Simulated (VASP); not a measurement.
# MnO2 (P-3m1) in VASP: further runs

The runs below take MnO2 through single point, with LDA.

All numbers are computed with VASP 6.6.1; they aren't measurements. Logs are shortened: lines on timing, memory, paths and dates and some standing lists are left out, and cuts for length are marked.

### 1 The cell of the first run

It takes space group P-3m1 (No. 164, trigonal). Conventional cell: a = 2.737 Å, b = 2.737 Å, c = 4.409 Å, α = 90.00°, β = 90.00°, γ = 120.00°. Within 2.4 Å of Mn (site symmetry -3m) lie 6 O at 1.82 Å. O (site symmetry 3m) has 3 Mn at 1.82 Å and 3 O at 2.41 Å within 2.5 Å.

### 2 Single point, LDA (9.54 Å³/atom)

The input, INCAR:

```
PREC = Accurate
ENCUT = 700
EDIFF = 1E-6
ISMEAR = -1
SIGMA = 0.03
LREAL = F
LASPH = T
NELM = 120
ALGO = Normal
ISIF = 2
LWAVE = F
LCHARG = T
GGA = CA
LELF = T
LVHAR = T
NBANDS = 20
GGA_COMPAT = F
```

The input, KPOINTS:

```
regular mesh
0
Gamma
  11 11 6
```

The input, POSCAR:

```
MnO2
1.0
    2.7374130834      0.0000000000      0.0000000000
   -1.3687065417      2.3706692709      0.0000000000
    0.0000000000      0.0000000000      4.4094230071
Mn O
1 2
Direct
    0.0000000000      0.0000000000      0.5000000000
    0.6666666667      0.3333333333      0.2937074300
    0.3333333333      0.6666666667      0.7062925700
```

Potentials or basis: VASP PAW LDA potentials, release 64 (Mn_sv, O).

Run with:

```console
$ cat potpaw_LDA.64/Mn_sv/POTCAR potpaw_LDA.64/O/POTCAR > POTCAR
$ mpirun -np 1 vasp_std > vasp.out
```

OUTCAR:

```text
PREC = Accurate
   ENCUT = 700
   EDIFF = 1E-6
   ISMEAR = -1
   LREAL = F
   LASPH = T
   NELM = 120
   ISIF = 2
   GGA = CA

 ion  position               nearest neighbor table
   1  0.000  0.000  0.500-   2 1.82   3 1.82   2 1.82   3 1.82   2 1.82   3 1.82
   2  0.667  0.333  0.294-   1 1.82   1 1.82   1 1.82
   3  0.333  0.667  0.706-   1 1.82   1 1.82   1 1.82

  LATTYP: Found a hexagonal cell.
 ALAT       =     2.7374130834
 C/A-ratio  =     1.6107992739

  Lattice vectors:

 A1 = (   2.7374130834,   0.0000000000,   0.0000000000)
 A2 = (  -1.3687065417,   2.3706692709,   0.0000000000)
 A3 = (   0.0000000000,   0.0000000000,   4.4094230071)

Analysis of symmetry for initial positions (statically):
=====================================================================
 Subroutine PRICEL returns:
 Original cell was already a primitive cell.

 Routine SETGRP: Setting up the symmetry group for a
 hexagonal supercell.

 Subroutine GETGRP returns: Found 12 space group operations
 (whereof 12 operations were pure point group operations)
 out of a pool of 24 trial point group operations.

The static configuration has the point symmetry D_3d.

Analysis of symmetry for dynamics (positions and initial velocities):
=====================================================================
 Subroutine PRICEL returns:
 Original cell was already a primitive cell.

 Routine SETGRP: Setting up the symmetry group for a
 hexagonal supercell.

 Subroutine GETGRP returns: Found 12 space group operations
 (whereof 12 operations were pure point group operations)
 out of a pool of 24 trial point group operations.

The dynamic configuration has the point symmetry D_3d.

 Subroutine INISYM returns: Found 12 space group operations
 (whereof 12 operations are pure point group operations),
 and found     1 'primitive' translations

----------------------------------------------------------------------------------------

                                     Primitive cell

  volume of cell :      28.6150

  direct lattice vectors                    reciprocal lattice vectors
     2.737413083  0.000000000  0.000000000     0.365308402  0.210910904  0.000000000
    -1.368706542  2.370669271  0.000000000     0.000000000  0.421821809  0.000000000
     0.000000000  0.000000000  4.409423007     0.000000000  0.000000000  0.226787042

  length of vectors
     2.737413083  2.737413083  4.409423007     0.421821809  0.421821809  0.226787042

  position of ions in fractional coordinates (direct lattice)
     0.000000000  0.000000000  0.500000000
     0.666666667  0.333333333  0.293707430
     0.333333333  0.666666667  0.706292570

  ion indices of the primitive-cell ions
   primitive index   ion index
                 1           1
                 2           2
                 3           3

----------------------------------------------------------------------------------------

 KPOINTS: regular mesh

Automatic generation of k-mesh.
 Grid dimensions read from file:
 generate k-points for:   11   11    6

 Generating k-lattice:

  Cartesian coordinates                     Fractional coordinates (reciprocal lattice)
     0.033209855  0.019173719  0.000000000     0.090909091 -0.000000000  0.000000000
     0.000000000  0.038347437  0.000000000     0.000000000  0.090909091  0.000000000
     0.000000000  0.000000000  0.037797840     0.000000000  0.000000000  0.166666667

  Length of vectors
     0.038347437  0.038347437  0.037797840

  Shift w.r.t. Gamma in fractional coordinates (k-lattice)
     0.000000000  0.000000000  0.000000000

 Subroutine IBZKPT returns following result:
 ===========================================

 Found     84 irreducible k-points:

 Following reciprocal coordinates:
            Coordinates               Weight
  0.000000  0.000000  0.000000      1.000000
  0.090909 -0.000000  0.000000      6.000000
  0.181818 -0.000000  0.000000      6.000000
  0.272727  0.000000  0.000000      6.000000
  0.363636  0.000000  0.000000      6.000000
  0.454545 -0.000000  0.000000      6.000000
[... 16 lines left out ...]
  0.000000  0.272727  0.166667      6.000000
  0.363636  0.000000  0.166667      6.000000
 [... further k-points ...]
   k-points           NKPTS =     84   k-points in BZ     NKDIM =     84   number of bands    NBANDS=     20
   number of dos      NEDOS =    301   number of ions     NIONS =      3
   total plane-waves  NPLWV =  23040
   dimension x,y,z NGX =    24 NGY =   24 NGZ =   40
   dimension x,y,z NGXF=    48 NGYF=   48 NGZF=   80
   ions per type =               1   2
   NGX,Y,Z   is equivalent  to a cutoff of  14.58, 14.58, 15.08 a.u.
   NGXF,Y,Z  is equivalent  to a cutoff of  29.15, 29.15, 30.16 a.u.
 SYSTEM =  unknown system
   PREC   = accura    normal or accurate (medium, high low for compatibility)
   ISTART =      0    job   : 0-new  1-cont  2-samecut
   ICHARG =      2    charge: 1-file 2-atom 10-const
   ISPIN  =      1    spin polarized calculation?
   LNONCOLLINEAR =      F non collinear calculations
   LSORBIT =      F    spin-orbit coupling
   LASPH  =      T    aspherical Exc in radial PAW
   ENCUT  =  700.0 eV  51.45 Ry    7.17 a.u.   5.91  5.91  9.51*2*pi/ulx,y,z
   NELM   =    120;   NELMIN=  2; NELMDL= -5     # of ELM steps
   EDIFF  = 0.1E-05   stopping-criterion for ELM
   LREAL  =      F    real-space projection
   EDIFFG = 0.1E-04   stopping-criterion for IOM
   NSW    =      0    number of steps for IOM
   IBRION =     -1    ionic relax: 0-MD 1-quasi-New 2-CG
   NFREE  =      0    steps in history (QN), initial steepest desc. (CG)
   ISIF   =      2    stress and relaxation
   ISYM   =      2    0-nonsym 1-usesym 2-fastsym
   POTIM  = 0.5000    time-step for ionic-motion
   TEBEG  =    0.0;   TEEND  =   0.0 temperature during run
   PSTRESS=    0.0 pullay stress
   NELECT =      27.0000    total number of electrons
   NUPDOWN=      -1.0000    fix difference up-down
   EMIN   =  10.00;   EMAX   =-10.00  energy-range for DOS
   EFERMI =   0.00;   METHOD = LEGACY
   ISMEAR =    -1;   SIGMA  =   0.03  broadening in eV -4-tet -1-fermi 0-gaus
   EFERMI_NEDOS =   21; number of points for ismear=-14 and -15
   IALGO  =     38    algorithm
   IMIX   =      4    mixing-type and parameters
     AMIX     =   0.40;   BMIX     =  1.00
     AMIX_MAG =   1.60;   BMIX_MAG =  1.00
  volume/ion in A,a.u.               =       9.54        64.37
  Fermi-wavevector in a.u.,A,eV,Ry     =   1.605702  3.034338 35.079633  2.578280
  Thomas-Fermi vector in A             =   2.702007
   LORBIT       =      0    0 simple, 1 ext, 2 COOP (PROOUT), +10 PAW based schemes
   GGA     = CA    functional components
   LHFCALC =     F    Hartree Fock is set to
   AEXX    =    0.0000 exact exchange contribution
   IVDW    =     0    specifies the selected vdW correction
   LEPSILON=     F    determine dielectric tensor
   LRPA    =     F    only Hartree local field effects (RPA)
 non-spin polarized calculation
  energy-cutoff  :      700.00
  volume of cell :       28.61
 maximum number of plane-waves:      1216
   NGX = 11   NGY = 11   NGZ = 19

 number of electron      27.0000006 magnetization

 Free energy of the ion-electron system (eV)
  ---------------------------------------------------
  ext. energy  EPLUGINS =         0.00000000
  ---------------------------------------------------
  free energy    TOTEN  =       -25.60356104 eV

  energy without entropy =      -25.59034981  energy(sigma->0) =      -25.59695543

 E-fermi :   5.9852     XC(G=0): -12.1952

 val. band max:        5.9784409098   @ k =   0.2727   0.1818   0.1667
 cond. band min:       5.9859649895   @ k =   0.3636   0.1818   0.0000
 fundamental gap:      0.0075240797
 Fermi energy:         5.9852069626

 k-point     1 :       0.0000    0.0000    0.0000
  band No.  band energies     occupation
      1     -73.2937      2.00000
      2     -42.5393      2.00000
      3     -42.5393      2.00000
      4     -42.3613      2.00000
      5     -14.8223      2.00000
      6     -11.8941      2.00000
[... 12 lines left out ...]
     19      16.7396      0.00000
     20      21.6279      0.00000

 k-point     2 :       0.0909   -0.0000    0.0000
  band No.  band energies     occupation
      1     -73.2906      2.00000
      2     -42.5648      2.00000
      3     -42.5449      2.00000
      4     -42.3569      2.00000
      5     -14.6864      2.00000
      6     -11.9450      2.00000
[... 12 lines left out ...]
     19      17.1983      0.00000
     20      21.6712      0.00000

 k-point     3 :       0.1818   -0.0000    0.0000
  band No.  band energies     occupation
      1     -73.2822      2.00000
      2     -42.6327      2.00000
      3     -42.5596      2.00000
      4     -42.3447      2.00000
      5     -14.3082      2.00000
      6     -12.0817      2.00000
[... 12 lines left out ...]
     19      18.2939      0.00000
     20      21.7100      0.00000

 k-point     4 :       0.2727    0.0000    0.0000
  band No.  band energies     occupation
      1     -73.2711      2.00000
      2     -42.7207      2.00000
      3     -42.5788      2.00000
      4     -42.3287      2.00000
      5     -13.7778      2.00000
      6     -12.2589      2.00000
[... 12 lines left out ...]
     19      19.5224      0.00000
     20      21.2022      0.00000

 k-point     5 :       0.3636    0.0000    0.0000
  band No.  band energies     occupation
      1     -73.2609      2.00000
      2     -42.8007      2.00000
      3     -42.5965      2.00000
      4     -42.3139      2.00000
      5     -13.2507      2.00000
      6     -12.4121      2.00000
[... 12 lines left out ...]
     19      20.0512      0.00000
     20      20.4616      0.00000
[... 353 lines left out ...]
      6     -12.1309      2.00000
[... 12 lines left out ...]
     19      18.1958      0.00000
     20      21.2938      0.00000

 k-point    22 :       0.2727    0.0000    0.1667
  band No.  band energies     occupation
      1     -73.2711      2.00000
      2     -42.7207      2.00000
      3     -42.5789      2.00000
      4     -42.3288      2.00000
      5     -13.7358      2.00000
      6     -12.3155      2.00000
[... 12 lines left out ...]
     19      19.5367      0.00000
     20      21.8265      0.00000

 k-point    23 :       0.0000    0.2727    0.1667
  band No.  band energies     occupation
      1     -73.2711      2.00000
      2     -42.7207      2.00000
      3     -42.5789      2.00000
      4     -42.3288      2.00000
      5     -13.7589      2.00000
      6     -12.2791      2.00000
[... 12 lines left out ...]
     19      19.1515      0.00000
     20      20.9585      0.00000

 k-point    24 :       0.3636    0.0000    0.1667
  band No.  band energies     occupation
      1     -73.2609      2.00000
      2     -42.8007      2.00000
      3     -42.5965      2.00000
      4     -42.3140      2.00000
      5     -13.2042      2.00000
      6     -12.4656      2.00000
[... 12 lines left out ...]
     19      20.1363      0.00000
     20      21.0910      0.00000

 [... further k-points ...]

------------------------ aborting loop because EDIFF is reached ----------------------------------------

  FORCE on cell =-STRESS in cart. coord.  units (eV):
  Direction    XX          YY          ZZ          XY          YZ          ZX
  --------------------------------------------------------------------------------------
  -------------------------------------------------------------------------------------
  Total        1.9585636      1.9585636      1.9390236      0.0000000      0.0000000      0.0000000
  in kB      109.6617548    109.6617548    108.5676907      0.0000000      0.0000000      0.0000000
  external PRESSURE =     109.2970667 kB  Pullay stress =       0.0000000 kB

 VOLUME and BASIS-vectors are now :
 -----------------------------------------------------------------------------
  energy-cutoff  :      700.00
  volume of cell :       28.61
      direct lattice vectors                 reciprocal lattice vectors
     2.737413083  0.000000000  0.000000000     0.365308402  0.210910904  0.000000000
    -1.368706542  2.370669271  0.000000000     0.000000000  0.421821809  0.000000000
     0.000000000  0.000000000  4.409423007     0.000000000  0.000000000  0.226787042

 POSITION                                       TOTAL-FORCE (eV/Angst)
 -----------------------------------------------------------------------------------
      0.00000      0.00000      2.20471        -0.000000      0.000000      0.000000
      1.36871      0.79022      1.29508         0.000000      0.000000     -1.230104
     -0.00000      1.58045      3.11434        -0.000000      0.000000      1.230104
 -----------------------------------------------------------------------------------
    total drift:                               -0.000000      0.000000      0.000000

  FREE ENERGIE OF THE ION-ELECTRON SYSTEM (eV)
  ---------------------------------------------------
  free  energy   TOTEN  =       -25.6035610437 eV

  energy  without entropy=      -25.5903498119  energy(sigma->0) =      -25.59695543
```

It took 32 s on 1 thread of AMD EPYC 9R45 (Zen 5), shared host; peak memory 0.15 GiB.

Results:

| Quantity | Value |
| --- | --- |
| Free energy | -25.6036 eV |
| Pressure | 10.9 GPa |
| Largest force | 1.230 eV/Å |
| Band gap on the k mesh | zero (an odd number of electrons rules out a gap without spin polarisation) |

Forces on the atoms (eV/Å):
```
Mn   0.000  0.000  0.000
O    0.000  0.000 -1.230
O    0.000  0.000  1.230
```

Levels at points of the mesh, in eV from the Fermi level:
```tsv
k point	band 11	band 12	band 13	band 14	band 15	band 16	band 17	band 18
(0.00, 0.00, 0.00)	-2.11	-1.97	-1.07	-1.07	1.01	3.84	3.84	7.61
(0.00, 0.00, 0.50)	-2.16	-2.16	-1.08	-1.08	1.31	3.91	3.91	9.45
```

Caveat: the cell stands under pressure; an odd number of electrons without spin polarisation forces a metal; a magnetic or distorted state may lie lower; the run has no spin polarisation; semilocal functionals often make such compounds metallic where correlation or magnetic order opens a gap, which also shifts bond lengths.

### 3 Single point, LDA (7.59 Å³/atom)

This run uses another cell than the first one, of 7.59 Å³/atom.

INCAR, as its differences from that of step 2:

```diff
@@ -11,6 +11,3 @@
 LWAVE = F
-LCHARG = T
-GGA = CA
-LELF = T
-LVHAR = T
+LCHARG = F
 NBANDS = 20
```

KPOINTS is that of step 2.

The input, POSCAR:

```
MnO2
1.0
    2.5363671977      0.0000000000      0.0000000000
   -1.2681835988      2.1965584265      0.0000000000
    0.0000000000      0.0000000000      4.0855784404
Mn O
1 2
Direct
    0.0000000000      0.0000000000      0.5000000000
    0.6666666667      0.3333333333      0.2937074300
    0.3333333333      0.6666666667      0.7062925700
```

Potentials or basis: VASP PAW LDA potentials, release 64 (Mn_sv, O).

Run with:

```console
$ cat potpaw_LDA.64/Mn_sv/POTCAR potpaw_LDA.64/O/POTCAR > POTCAR
$ mpirun -np 1 vasp_std > vasp.out
```

Wall time 34 s (1 thread of AMD EPYC 9R45 (Zen 5), shared host); peak memory 0.14 GiB.

It converged, with:

- Free energy: -23.4997 eV
- Pressure: 123.1 GPa
- Largest force: 7.570 eV/Å
- Band gap on the k mesh: zero (an odd number of electrons rules out a gap without spin polarisation)

Forces in eV/Å, atoms in the order of the input:
```
Mn   0.000  0.000  0.000
O    0.000  0.000 -7.570
O    0.000  0.000  7.570
```

Stress tensor (GPa, compression positive):
```
138.77   0.00   0.00
  0.00 138.77   0.00
  0.00   0.00  91.70
```

Levels at points of the mesh, in eV from the Fermi level:
```tsv
k point	band 12	band 13	band 14	band 15	band 16	band 17
(0.00, 0.00, 0.00)	-2.64	-1.58	-1.58	1.32	5.05	5.05
(0.00, 0.00, 0.50)	-2.72	-1.60	-1.60	1.89	5.17	5.17
```

Caveat: the stress differs along the axes, from 92 to 139 GPa; an odd number of electrons without spin polarisation forces a metal; a magnetic or distorted state may lie lower; the run has no spin polarisation; semilocal functionals often make such compounds metallic where correlation or magnetic order opens a gap, which also shifts bond lengths.

### 4 Single point, LDA (11.49 Å³/atom)

This run uses another cell than the first one, of 11.49 Å³/atom.

The input, INCAR:

```
SYSTEM = MnO2
PREC = Accurate ; ENCUT = 700
EDIFF = 1E-6 ; ISMEAR = -1
SIGMA = 0.03 ; LREAL = .False.
LASPH = .True. ; NELM = 120
ALGO = Normal ; ISIF = 2
LWAVE = .False. ; LCHARG = .False.
GGA = CA ; NBANDS = 20
GGA_COMPAT = .False.
```

The input, KPOINTS:

```
regular mesh
0
Gamma
  11 11 6
  0 0 0
```

The input, POSCAR:

```
MnO2
1.0
    2.9126037410      0.0000000000      0.0000000000
   -1.4563018705      2.5223888309      0.0000000000
    0.0000000000      0.0000000000      4.6916199912
Mn O
1 2
Direct
    0.0000000000      0.0000000000      0.5000000000
    0.6666666667      0.3333333333      0.2937074300
    0.3333333333      0.6666666667      0.7062925700
```

Run with:

```console
$ cat potpaw_LDA.64/Mn_sv/POTCAR potpaw_LDA.64/O/POTCAR > POTCAR
$ mpirun -np 1 vasp_std > vasp.out
```

Run time: 56 s. Hardware: 1 thread of AMD EPYC 9R45 (Zen 5), shared host; peak memory 0.18 GiB.

The run converged. Its results:

```
Free energy            : -25.2092 eV
Pressure               : -26.7 GPa
Largest force          : 1.627 eV/Å
Band gap on the k mesh : zero (an odd number of electrons rules out a gap without spin polarisation)
```

Forces on the atoms (eV/Å):
```
Mn   0.000  0.000  0.000
O    0.000  0.000  1.627
O    0.000  0.000 -1.627
```

Stress tensor (GPa, compression positive):
```
-31.84   0.00   0.00
  0.00 -31.84   0.00
  0.00   0.00 -16.53
```

Levels at points of the mesh, in eV from the Fermi level:
| k point | band 11 | band 12 | band 13 | band 14 | band 15 | band 16 | band 17 | band 18 |
| --- | --- | --- | --- | --- | --- | --- | --- | --- |
| (0.00, 0.00, 0.00) | -1.71 | -1.45 | -0.77 | -0.77 | 0.79 | 3.05 | 3.05 | 6.43 |
| (0.00, 0.00, 0.50) | -1.75 | -1.75 | -0.78 | -0.78 | 0.95 | 3.09 | 3.09 | 8.44 |

Caveat: the stress differs along the axes, from -32 to -17 GPa; an odd number of electrons without spin polarisation forces a metal; a magnetic or distorted state may lie lower; the run has no spin polarisation; semilocal functionals often make such compounds metallic where correlation or magnetic order opens a gap, which also shifts bond lengths.

### 5 Single point, LDA (8.89 Å³/atom)

This run uses another cell than the first one, of 8.89 Å³/atom.

The input, INCAR:

```
PREC = Accurate ; ENCUT = 700
EDIFF = 1E-6 ; ISMEAR = -1
SIGMA = 0.03 ; LREAL = False
LASPH = True ; NELM = 120
ALGO = Normal ; ISIF = 2
LWAVE = False ; LCHARG = False
NBANDS = 20 ; GGA_COMPAT = False
```

The input, KPOINTS:

```
Automatic mesh
0
Gamma
  11 11 6
```

The input, POSCAR:

```
MnO2
1.0
    2.6737290748      0.0000000000      0.0000000000
   -1.3368645374      2.3155173016      0.0000000000
    0.0000000000      0.0000000000      4.3068408523
Mn O
1 2
Direct
    0.0000000000      0.0000000000      0.5000000000
    0.6666666667      0.3333333333      0.2937074300
    0.3333333333      0.6666666667      0.7062925700
```

Run with:

```console
$ cat potpaw_LDA.64/Mn_sv/POTCAR potpaw_LDA.64/O/POTCAR > POTCAR
$ mpirun -np 1 vasp_std > vasp.out
```

Wall time 66 s (1 thread of AMD EPYC 7R13 (Zen 3), shared host); peak memory 0.15 GiB.

Results (log left out):

```yaml
Free_energy: -25.3205 eV
Pressure: 35.7 GPa
Largest_force: 2.798 eV/Å
Band_gap_on_the_k_mesh: zero (an odd number of electrons rules out a gap without spin polarisation)
```

Forces on the atoms (eV/Å):
```
Mn   0.000  0.000  0.000
O    0.000  0.000 -2.798
O    0.000  0.000  2.798
```

Stress tensor (GPa, compression positive):
```
39.17  0.00  0.00
 0.00 39.17  0.00
 0.00  0.00 28.79
```

Levels at points of the mesh, in eV from the Fermi level:
```tsv
k point	band 12	band 13	band 14	band 15	band 16	band 17
(0.00, 0.00, 0.00)	-2.20	-1.20	-1.20	1.11	4.19	4.19
(0.00, 0.00, 0.50)	-2.33	-1.22	-1.22	1.47	4.27	4.27
```

Caveat: the stress differs along the axes, from 29 to 39 GPa; an odd number of electrons without spin polarisation forces a metal; a magnetic or distorted state may lie lower; the run has no spin polarisation; semilocal functionals often make such compounds metallic where correlation or magnetic order opens a gap, which also shifts bond lengths. Spin polarisation is off, so any magnetic state and its effect on volume and gap are missing.

[end of part 1 of 2]
